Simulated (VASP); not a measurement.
A run of VASP 6.6.1 is set up as follows.

Contents of INCAR:

```
ALGO = Normal
DIPOL = 0.5 0.5 0.500
EDIFF = 1E-6
ENCUT = 520
GGA_COMPAT = F
IDIPOL = 3
ISIF = 2
ISMEAR = 0
LASPH = T
LCHARG = F
LDIPOL = T
LREAL = F
LWAVE = F
NBANDS = 11
NELM = 120
NELMDL = -8
PREC = Accurate
SIGMA = 0.02
```

The input KPOINTS:

```
k-points
0
Gamma
  9 9 1
```

The input POSCAR:

```
MgO
1.0
    3.2490000000      0.0000000000      0.0000000000
   -1.6245000000      2.8137165369      0.0000000000
    0.0000000000      0.0000000000     28.0000000000
Mg O
1 1
Direct
    0.3333333333      0.6666666667      0.5025535714
    0.6666666667      0.3333333333      0.4974464286
```

Potentials or basis: VASP PAW LDA potentials, release 64 (Mg, O).

Launch:

```console
$ cat potpaw_LDA.64/Mg/POTCAR potpaw_LDA.64/O/POTCAR > POTCAR
$ mpirun -np 1 vasp_std > vasp.out
```

**Question.** What does it give for the band gap on the k mesh?

**Answer.** 3.26 eV (least direct gap 3.55 eV).

**Question.** What does it give for the largest force?

**Answer.** 0.741 eV/Å.

Forces in eV/Å, atoms in the order of the input:
```
Mg   0.000  0.000 -0.741
O    0.000  0.000  0.741
```

Cost: the LDA single point behind this (2 atoms in its input) needed 40 s of wall time on one MPI rank of Intel Xeon 8481C. The host was shared with other jobs.
